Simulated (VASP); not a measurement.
# TlBr (Pm-3m) in VASP: a series of runs

The runs below take TlBr through relaxation of cell and atoms, with PBE.

Everything below comes from runs of VASP 6.6.1. Logs are shortened: lines on timing, memory, paths and dates and some standing lists are left out, and cuts for length are marked.

## Step 1: The cell of the first run

The structure is cubic, space group Pm-3m (No. 221). Conventional cell: a = 3.980 Å, b = 3.980 Å, c = 3.980 Å, α = 90.00°, β = 90.00°, γ = 90.00°. Tl (site symmetry m-3m) has 8 Br at 3.45 Å and 6 Tl at 3.98 Å within 4.5 Å. Br (site symmetry m-3m) has 8 Tl at 3.45 Å and 6 Br at 3.98 Å within 4.5 Å.

## Step 2: Relaxation of cell and atoms, PBE, target pressure 5 GPa, at which the enthalpy is minimised

File INCAR:

```
SYSTEM = TlBr
PREC = Accurate
ENCUT = 500
EDIFF = 1E-7
ISMEAR = -1
SIGMA = 0.05
LREAL = .False.
LASPH = .True.
NELM = 120
ALGO = Normal
ISIF = 3
LWAVE = .False.
LCHARG = .False.
GGA = PE
IBRION = 2
NSW = 80
EDIFFG = -0.01
PSTRESS = 50.0
GGA_COMPAT = .False.
NELMIN = 4
```

File KPOINTS:

```
regular mesh
0
Gamma
  7 7 7
  0 0 0
```

File POSCAR:

```
TlBr
1.0
    3.9800000000      0.0000000000      0.0000000000
    0.0000000000      3.9800000000      0.0000000000
    0.0000000000      0.0000000000      3.9800000000
Tl Br
1 1
Direct
    0.0000000000      0.0000000000      0.0000000000
    0.5000000000      0.5000000000      0.5000000000
```

Potentials or basis: VASP PAW PBE potentials, release 64 (Tl_d, Br).

Launch:

```
cat potpaw_PBE.64/Tl_d/POTCAR potpaw_PBE.64/Br/POTCAR > POTCAR
mpirun -np 1 vasp_std > vasp.out
```

OUTCAR:

```text
SYSTEM = TlBr
   PREC = Accurate
   ENCUT = 500
   EDIFF = 1E-7
   ISMEAR = -1
   LREAL = .False.
   LASPH = .True.
   NELM = 120
   ISIF = 3
   GGA = PE
   IBRION = 2
   NSW = 80
   EDIFFG = -0.01
   PSTRESS = 50.0
   NELMIN = 4

 ion  position               nearest neighbor table
   1  0.000  0.000  0.000-   2 3.45   2 3.45   2 3.45   2 3.45   2 3.45   2 3.45   2 3.45   2 3.45

   2  0.500  0.500  0.500-   1 3.45   1 3.45   1 3.45   1 3.45   1 3.45   1 3.45   1 3.45   1 3.45

  LATTYP: Found a simple cubic cell.
 ALAT       =     3.9800000000

  Lattice vectors:

 A1 = (   3.9800000000,   0.0000000000,   0.0000000000)
 A2 = (   0.0000000000,   3.9800000000,   0.0000000000)
 A3 = (   0.0000000000,   0.0000000000,   3.9800000000)

Analysis of symmetry for initial positions (statically):
=====================================================================
 Subroutine PRICEL returns:
 Original cell was already a primitive cell.

 Routine SETGRP: Setting up the symmetry group for a
 simple cubic supercell.

 Subroutine GETGRP returns: Found 48 space group operations
 (whereof 48 operations were pure point group operations)
 out of a pool of 48 trial point group operations.

The static configuration has the point symmetry O_h .

Analysis of symmetry for dynamics (positions and initial velocities):
=====================================================================
 Subroutine PRICEL returns:
 Original cell was already a primitive cell.

 Routine SETGRP: Setting up the symmetry group for a
 simple cubic supercell.

 Subroutine GETGRP returns: Found 48 space group operations
 (whereof 48 operations were pure point group operations)
 out of a pool of 48 trial point group operations.

The dynamic configuration has the point symmetry O_h .

 Subroutine INISYM returns: Found 48 space group operations
 (whereof 48 operations are pure point group operations),
 and found     1 'primitive' translations

----------------------------------------------------------------------------------------

                                     Primitive cell

  volume of cell :      63.0448

  direct lattice vectors                    reciprocal lattice vectors
     3.980000000  0.000000000  0.000000000     0.251256281  0.000000000  0.000000000
     0.000000000  3.980000000  0.000000000     0.000000000  0.251256281  0.000000000
     0.000000000  0.000000000  3.980000000     0.000000000  0.000000000  0.251256281

  length of vectors
     3.980000000  3.980000000  3.980000000     0.251256281  0.251256281  0.251256281
[... 68 lines left out ...]
   ISTART =      0    job   : 0-new  1-cont  2-samecut
   ICHARG =      2    charge: 1-file 2-atom 10-const
   ISPIN  =      1    spin polarized calculation?
   LNONCOLLINEAR =      F non collinear calculations
   LSORBIT =      F    spin-orbit coupling
   LASPH  =      T    aspherical Exc in radial PAW
   ENCUT  =  500.0 eV  36.75 Ry    6.06 a.u.   7.26  7.26  7.26*2*pi/ulx,y,z
   NELM   =    120;   NELMIN=  4; NELMDL= -5     # of ELM steps
   EDIFF  = 0.1E-06   stopping-criterion for ELM
   LREAL  =      F    real-space projection
   EDIFFG = -.1E-01   stopping-criterion for IOM
   NSW    =     80    number of steps for IOM
   IBRION =      2    ionic relax: 0-MD 1-quasi-New 2-CG
   NFREE  =      1    steps in history (QN), initial steepest desc. (CG)
   ISIF   =      3    stress and relaxation
   ISYM   =      2    0-nonsym 1-usesym 2-fastsym
   POTIM  = 0.5000    time-step for ionic-motion
   TEBEG  =    0.0;   TEEND  =   0.0 temperature during run
   PSTRESS=   50.0 pullay stress
   NELECT =      20.0000    total number of electrons
   NUPDOWN=      -1.0000    fix difference up-down
   EMIN   =  10.00;   EMAX   =-10.00  energy-range for DOS
   EFERMI =   0.00;   METHOD = LEGACY
   ISMEAR =    -1;   SIGMA  =   0.05  broadening in eV -4-tet -1-fermi 0-gaus
   EFERMI_NEDOS =   21; number of points for ismear=-14 and -15
   IALGO  =     38    algorithm
   IMIX   =      4    mixing-type and parameters
     AMIX     =   0.40;   BMIX     =  1.00
     AMIX_MAG =   1.60;   BMIX_MAG =  1.00
  volume/ion in A,a.u.               =      31.52       212.72
  Fermi-wavevector in a.u.,A,eV,Ry     =   1.116525  2.109926 16.961403  1.246628
  Thomas-Fermi vector in A             =   2.253140
   LORBIT       =      0    0 simple, 1 ext, 2 COOP (PROOUT), +10 PAW based schemes
   GGA     = PE    functional components
   LHFCALC =     F    Hartree Fock is set to
   AEXX    =    0.0000 exact exchange contribution
   IVDW    =     0    specifies the selected vdW correction
   LEPSILON=     F    determine dielectric tensor
   LRPA    =     F    only Hartree local field effects (RPA)
 conjugate gradient relaxation of ions
 non-spin polarized calculation
  energy-cutoff  :      500.00
  volume of cell :       63.04
 maximum number of plane-waves:      1614
 NGX is ok and might be reduce to    30
   NGX = 15   NGY = 15   NGZ = 15

--------------------------------------- Ionic step        1  -------------------------------------------

 number of electron      20.0000005 magnetization

 Free energy of the ion-electron system (eV)
  ---------------------------------------------------
  ext. energy  EPLUGINS =         0.00000000
  ---------------------------------------------------
  free energy    TOTEN  =        -5.53277447 eV

  energy without entropy =       -5.53277447  energy(sigma->0) =       -5.53277447

------------------------ aborting loop because EDIFF is reached ----------------------------------------

  FORCE on cell =-STRESS in cart. coord.  units (eV):
  Direction    XX          YY          ZZ          XY          YZ          ZX
  --------------------------------------------------------------------------------------
  -------------------------------------------------------------------------------------
  Total        0.4701986      0.4701986      0.4701986     -0.0000000     -0.0000000      0.0000000
  in kB       11.9493073     11.9493073     11.9493073     -0.0000000     -0.0000000      0.0000000
  external PRESSURE =     -38.0506927 kB  Pullay stress =      50.0000000 kB
[... 63 lines left out ...]
--------------------------------------- Ionic step        3  -------------------------------------------

 number of electron      20.0000003 magnetization

 Free energy of the ion-electron system (eV)
  ---------------------------------------------------
  ext. energy  EPLUGINS =         0.00000000
  ---------------------------------------------------
  free energy    TOTEN  =        -5.41164789 eV

  energy without entropy =       -5.41164789  energy(sigma->0) =       -5.41164789

 E-fermi :   4.5376     XC(G=0):  -9.5136

 val. band max:        3.4592244932   @ k =   0.4286   0.0000   0.0000
 cond. band min:       5.5938563413   @ k =   0.4286   0.0000   0.0000
 fundamental gap:      2.1346318481
 Fermi energy:         4.5376445697

 k-point     1 :       0.0000    0.0000    0.0000
  band No.  band energies     occupation
      1     -10.7903      2.00000
      2      -6.7091      2.00000
      3      -6.7091      2.00000
      4      -6.4642      2.00000
      5      -6.4642      2.00000
      6      -6.4642      2.00000
      7      -1.2596      2.00000
      8       1.8482      2.00000
      9       1.8482      2.00000
     10       1.8482      2.00000
     11      10.3458      0.00000
     12      10.3458      0.00000
     13      11.3034      0.00000
     14      11.3034      0.00000
[... 354 lines left out ...]
  energy  without entropy=       -5.4116478863  energy(sigma->0) =       -5.41164789

  enthalpy is  TOTEN    =        -3.6533631594 eV   P V=        1.7582847271

 reached required accuracy - stopping structural energy minimisation
```

CONTCAR:

```text
TlBr
   1.00000000000000
     3.8336276370276727    0.0000000000000000    0.0000000000000000
    -0.0000000000000000    3.8336276370276727   -0.0000000000000000
     0.0000000000000000   -0.0000000000000000    3.8336276370276727
  Tl              Br
     1     1
Direct
     0.0000000000000000    0.0000000000000000    0.0000000000000000
     0.5000000000000000    0.5000000000000000    0.5000000000000000

  0.00000000E+00  0.00000000E+00  0.00000000E+00
  0.00000000E+00  0.00000000E+00  0.00000000E+00
```

It took 84 s on 1 thread of Intel Xeon 8259CL, shared host; peak memory 0.15 GiB.

Results:

* Free energy: -5.4116 eV
* Relaxed volume: 28.17 Å³/atom
* Relaxed cell: a = 3.834 Å, b = 3.834 Å, c = 3.834 Å, α = 90.00°, β = 90.00°, γ = 90.00°
* Space group after relaxing (to 0.1 Å): Pm-3m (No. 221)
* Energy change on relaxing (the run minimises the enthalpy): +60.6 meV/atom
* Ionic steps: 3
* Pressure after relaxing: 5.0 GPa
* Band gap on the k mesh: 2.13 eV

The path:
```
step  energy change (eV)  largest force (eV/Å)  pressure (GPa)  volume (Å³)
   1              0.0000                0.0000            1.19        63.04
   2              0.1175                0.0000            4.91        56.46
   3              0.1211                0.0000            4.99        56.34
```

Final structure:
```
Tl Br
1.0
     3.83363    0.00000    0.00000
     0.00000    3.83363    0.00000
     0.00000    0.00000    3.83363
Tl Br
1 1
Direct
  0.00000 0.00000 0.00000
  0.50000 0.50000 0.50000
```

Caveat: the cell is relaxed towards a set pressure, so the run minimises the enthalpy, not the energy; spin-orbit coupling is left out, which moves the levels of the heavy elements; an odd mesh through Γ misses points on the zone boundary, where band edges can lie. Expect the measured gap to be larger: semilocal functionals such as PBE lack the derivative discontinuity.

## Step 3: Relaxation of cell and atoms, PBE, target pressure 10 GPa, at which the enthalpy is minimised

File INCAR:

```
SYSTEM = TlBr
PREC = Accurate ; ENCUT = 500
EDIFF = 1E-7 ; ISMEAR = -1
SIGMA = 0.05 ; LREAL = .FALSE.
LASPH = .TRUE. ; NELM = 120
ALGO = Normal ; ISIF = 3
LWAVE = .FALSE. ; LCHARG = .FALSE.
GGA = PE ; IBRION = 2
NSW = 80 ; EDIFFG = -0.01
PSTRESS = 100.0 ; GGA_COMPAT = .FALSE.
NELMIN = 4
```

File KPOINTS:

```
Automatic mesh
0
G
  7 7 7
  0 0 0
```

POSCAR is that of step 2.

Potentials or basis: VASP PAW PBE potentials, release 64 (Tl_d, Br).

Launch:

```
cat potpaw_PBE.64/Tl_d/POTCAR potpaw_PBE.64/Br/POTCAR > POTCAR
mpirun -np 1 vasp_std > vasp.out
```

OUTCAR:

```text
SYSTEM = TlBr
   PREC = Accurate
   ENCUT = 500
   EDIFF = 1E-7
   ISMEAR = -1
   LREAL = .FALSE.
   LASPH = .TRUE.
   NELM = 120
   ISIF = 3
   GGA = PE
   IBRION = 2
   NSW = 80
   EDIFFG = -0.01
   PSTRESS = 100.0
   NELMIN = 4

 ion  position               nearest neighbor table
   1  0.000  0.000  0.000-   2 3.45   2 3.45   2 3.45   2 3.45   2 3.45   2 3.45   2 3.45   2 3.45

   2  0.500  0.500  0.500-   1 3.45   1 3.45   1 3.45   1 3.45   1 3.45   1 3.45   1 3.45   1 3.45

  LATTYP: Found a simple cubic cell.
 ALAT       =     3.9800000000

  Lattice vectors:

 A1 = (   3.9800000000,   0.0000000000,   0.0000000000)
 A2 = (   0.0000000000,   3.9800000000,   0.0000000000)
 A3 = (   0.0000000000,   0.0000000000,   3.9800000000)

Analysis of symmetry for initial positions (statically):
=====================================================================
 Subroutine PRICEL returns:
 Original cell was already a primitive cell.

 Routine SETGRP: Setting up the symmetry group for a
 simple cubic supercell.

 Subroutine GETGRP returns: Found 48 space group operations
 (whereof 48 operations were pure point group operations)
 out of a pool of 48 trial point group operations.

The static configuration has the point symmetry O_h .

[... 123 lines left out ...]
   EFERMI_NEDOS =   21; number of points for ismear=-14 and -15
   IALGO  =     38    algorithm
   IMIX   =      4    mixing-type and parameters
     AMIX     =   0.40;   BMIX     =  1.00
     AMIX_MAG =   1.60;   BMIX_MAG =  1.00
  volume/ion in A,a.u.               =      31.52       212.72
  Fermi-wavevector in a.u.,A,eV,Ry     =   1.116525  2.109926 16.961403  1.246628
  Thomas-Fermi vector in A             =   2.253140
   LORBIT       =      0    0 simple, 1 ext, 2 COOP (PROOUT), +10 PAW based schemes
   GGA     = PE    functional components
   LHFCALC =     F    Hartree Fock is set to
   AEXX    =    0.0000 exact exchange contribution
   IVDW    =     0    specifies the selected vdW correction
   LEPSILON=     F    determine dielectric tensor
   LRPA    =     F    only Hartree local field effects (RPA)
 conjugate gradient relaxation of ions
 non-spin polarized calculation
  energy-cutoff  :      500.00
  volume of cell :       63.04
 maximum number of plane-waves:      1614
 NGX is ok and might be reduce to    30
   NGX = 15   NGY = 15   NGZ = 15

--------------------------------------- Ionic step        1  -------------------------------------------

 number of electron      20.0000005 magnetization

 Free energy of the ion-electron system (eV)
  ---------------------------------------------------
  ext. energy  EPLUGINS =         0.00000000
  ---------------------------------------------------
  free energy    TOTEN  =        -5.53277447 eV

  energy without entropy =       -5.53277447  energy(sigma->0) =       -5.53277447

 E-fermi :   3.2346     XC(G=0):  -8.9696

 val. band max:        2.2189558171   @ k =   0.4286   0.0000   0.0000
 cond. band min:       4.5175427096   @ k =   0.4286   0.0000   0.0000
 fundamental gap:      2.2985868925
 Fermi energy:         3.2346379779
[... 760 lines left out ...]
--------------------------------------- Ionic step        3  -------------------------------------------

 number of electron      19.9999999 magnetization

 Free energy of the ion-electron system (eV)
  ---------------------------------------------------
  ext. energy  EPLUGINS =         0.00000000
  ---------------------------------------------------
  free energy    TOTEN  =        -5.18000200 eV

  energy without entropy =       -5.18000199  energy(sigma->0) =       -5.18000199

 E-fermi :   5.4764     XC(G=0):  -9.9863

 val. band max:        4.6371400702   @ k =   0.4286   0.0000   0.0000
 cond. band min:       6.3634406054   @ k =   0.4286   0.4286   0.4286
 fundamental gap:      1.7263005351
 Fermi energy:         5.4764286737
[... 371 lines left out ...]
  energy  without entropy=       -5.1800019921  energy(sigma->0) =       -5.18000199

  enthalpy is  TOTEN    =        -1.9807185892 eV   P V=        3.1992834064

 reached required accuracy - stopping structural energy minimisation
```

OSZICAR:

```text
N       E                     dE             d eps       ncg     rms          rms(c)
DAV:   1     0.913832880101E+02    0.91383E+02   -0.98129E+03   600   0.120E+03
DAV:   2    -0.228437331450E+01   -0.93668E+02   -0.90991E+02   704   0.237E+02
DAV:   3    -0.578020681583E+01   -0.34958E+01   -0.34904E+01   602   0.413E+01
[... 27 lines left out ...]
DAV:   4    -0.518028472192E+01    0.14054E-02   -0.50838E-03   572   0.596E-01    0.209E-01
DAV:   5    -0.518002126384E+01    0.26346E-03   -0.20114E-03   608   0.403E-01    0.467E-02
DAV:   6    -0.518000126491E+01    0.19999E-04   -0.54000E-05   584   0.664E-02    0.165E-02
DAV:   7    -0.518000195798E+01   -0.69307E-06   -0.33916E-06   602   0.185E-02    0.594E-03
DAV:   8    -0.518000199556E+01   -0.37574E-07   -0.29221E-07   522   0.509E-03
   3 F= -.19807186E+01 E0= -.19807186E+01  d E =-.382889E+00
```

CONTCAR:

```text
TlBr
   1.00000000000000
     3.7146773577303844    0.0000000000000000    0.0000000000000000
    -0.0000000000000000    3.7146773577303844   -0.0000000000000000
     0.0000000000000000   -0.0000000000000000    3.7146773577303844
  Tl              Br
     1     1
Direct
     0.0000000000000000    0.0000000000000000    0.0000000000000000
     0.5000000000000000    0.5000000000000000    0.5000000000000000

  0.00000000E+00  0.00000000E+00  0.00000000E+00
  0.00000000E+00  0.00000000E+00  0.00000000E+00
```

It took 93 s on 1 thread of Intel Xeon 8259CL, shared host; peak memory 0.15 GiB.

Results:

* Free energy: -5.1800 eV
* Relaxed volume: 25.63 Å³/atom
* Relaxed cell: a = 3.715 Å, b = 3.715 Å, c = 3.715 Å, α = 90.00°, β = 90.00°, γ = 90.00°
* Space group after relaxing (to 0.1 Å): Pm-3m (No. 221)
* Energy change on relaxing (the run minimises the enthalpy): +176.4 meV/atom
* Ionic steps: 3
* Pressure after relaxing: 10.0 GPa
* Band gap on the k mesh: 1.73 eV (least direct gap 2.01 eV)

Step by step:
| step | energy change (eV) | largest force (eV/Å) | pressure (GPa) | volume (Å³) |
| --- | --- | --- | --- | --- |
| 1 | 0.0000 | 0.0000 | 1.19 | 63.04 |
| 2 | 0.5561 | 0.0000 | 13.97 | 48.52 |
| 3 | 0.3528 | 0.0000 | 10.02 | 51.26 |

Final structure:
```cif
data_structure
_symmetry_space_group_name_H-M 'P 1'
_symmetry_Int_Tables_number 1
_cell_length_a 3.7147
_cell_length_b 3.7147
_cell_length_c 3.7147
_cell_angle_alpha 90.000
_cell_angle_beta 90.000
_cell_angle_gamma 90.000
_cell_volume 51.26
loop_
_atom_site_label
_atom_site_type_symbol
_atom_site_fract_x
_atom_site_fract_y
_atom_site_fract_z
_atom_site_occupancy
Tl1 Tl 0.00000 0.00000 0.00000 1
Br1 Br 0.50000 0.50000 0.50000 1
```

Caveat: the cell is relaxed towards a set pressure, so the run minimises the enthalpy, not the energy; the volume moved by over 15 % at a fixed basis, so the end points are rough; spin-orbit coupling is left out, which moves the levels of the heavy elements; an odd mesh through Γ misses points on the zone boundary, where band edges can lie.

[end of part 1 of 2]
